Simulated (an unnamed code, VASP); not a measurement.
## Two plane-wave programs on Hf27WO54F6

```
CELL_PARAMETERS angstrom
10.77631 0.00000 0.00000
5.38815 9.33256 0.00000
0.00000 0.00000 22.83235
ATOMIC_POSITIONS crystal
Hf 0.11111 0.11111 0.14161
Hf 0.44444 0.11111 0.14161
Hf 0.77778 0.11111 0.14161
Hf 0.11111 0.44444 0.14161
Hf 0.44444 0.44444 0.14161
Hf 0.77778 0.44444 0.14161
Hf 0.11111 0.77778 0.14161
Hf 0.44444 0.77778 0.14161
Hf 0.77778 0.77778 0.14161
Hf 0.88878 0.22145 0.26640
Hf 0.22308 0.22123 0.26620
Hf 0.55326 0.22760 0.26554
Hf 0.89038 0.55350 0.26629
Hf 0.22597 0.55483 0.27002
Hf 0.55302 0.55517 0.26994
Hf 0.88949 0.88860 0.27018
Hf 0.22474 0.88420 0.26663
Hf 0.55533 0.88950 0.27013
Hf 0.01008 0.00009 0.39601
Hf 0.33031 0.99741 0.39563
Hf 0.65404 0.02491 0.39484
Hf 0.99131 0.35186 0.39065
Hf 0.31595 0.32547 0.39489
Hf 0.69210 0.32557 0.39563
Hf 0.98734 0.67491 0.39860
Hf 0.32777 0.67777 0.39854
Hf 0.66996 0.67390 0.39873
O 0.12211 0.09256 0.43164
O 0.43448 0.10491 0.42254
O 0.79661 0.10114 0.42098
O 0.10217 0.44875 0.42769
O 0.61688 0.33390 0.48624
O 0.78335 0.44840 0.42823
O 0.09185 0.78898 0.42414
O 0.45236 0.78719 0.42556
O 0.79475 0.74183 0.44048
O 0.88889 0.22222 0.17372
O 0.22222 0.22222 0.17372
O 0.55556 0.22222 0.17372
O 0.88889 0.55556 0.17372
O 0.22222 0.55556 0.17372
O 0.55556 0.55556 0.17372
O 0.88889 0.88889 0.17372
O 0.22222 0.88889 0.17372
O 0.55556 0.88889 0.17372
O 0.99534 0.99857 0.30376
O 0.33923 0.99918 0.30311
O 0.65088 0.02801 0.30194
O 0.99819 0.33720 0.29669
O 0.33389 0.32684 0.29978
O 0.67274 0.32692 0.29973
O 0.01852 0.65863 0.30392
O 0.33296 0.66783 0.29569
O 0.65569 0.66055 0.30400
O 0.11276 0.10736 0.23649
O 0.44301 0.10946 0.23374
O 0.78106 0.10876 0.23414
O 0.11100 0.44524 0.23479
O 0.44516 0.44338 0.23520
O 0.77716 0.44555 0.23496
O 0.10722 0.78171 0.23544
O 0.44447 0.78160 0.23533
O 0.77742 0.77877 0.24049
O 0.89916 0.22668 0.36206
O 0.20863 0.22650 0.36168
O 0.54160 0.25030 0.37643
O 0.88612 0.56031 0.35815
O 0.25945 0.53600 0.36955
O 0.53942 0.53669 0.36979
O 0.86096 0.87710 0.36046
O 0.22665 0.88262 0.36074
O 0.58588 0.88106 0.36193
O 0.00000 0.00000 0.10949
O 0.33333 0.00000 0.10949
O 0.66667 0.00000 0.10949
O 0.00000 0.33333 0.10949
O 0.33333 0.33333 0.10949
O 0.66667 0.33333 0.10949
O 0.00000 0.66667 0.10949
O 0.33333 0.66667 0.10949
O 0.66667 0.66667 0.10949
F 0.36174 0.60688 0.47801
F 0.69439 0.19196 0.59156
F 0.43544 0.20330 0.58012
F 0.37404 0.34385 0.48582
F 0.45120 0.43880 0.58417
F 0.62286 0.08990 0.50018
W 0.54208 0.27352 0.54032
```

Alike in both runs: task single point; functional PBEsol; k mesh 1 × 1 × 1; occupations gaussian, width 0.03 eV; no spin polarisation.

```csv
,VASP,unnamed code
version,VASP 6.6.1,unnamed code
potentials or method,"VASP PAW PBE potentials, release 64 (Hf_pv, O, F, W_sv)","scalar-relativistic, plane waves, PAW"
plane-wave cutoff (eV),520,420
valence electrons in the cell,650,1082
```

```tsv
	VASP	unnamed code	unnamed code less VASP
rms of the force components (eV/Å)	0.202	0.182	-0.0201
```

VASP's potentials were made for PBE, not for PBEsol. VASP's potentials hold 650 valence electrons a cell and the unnamed code's 1082, so a difference there can come from the potentials and not from the codes.

Spin-orbit coupling is off throughout.

Cost of the runs:

- unnamed code: 4.5 s of wall time on 1 NVIDIA H100 GPU, with 4 threads of an AMD EPYC 7R13 (Zen 3).

Each run was timed once on a host shared with other jobs, which can slow it. A run may also have computed things that aren't shown. The unnamed code was a development build. These times show the scale of the cost.
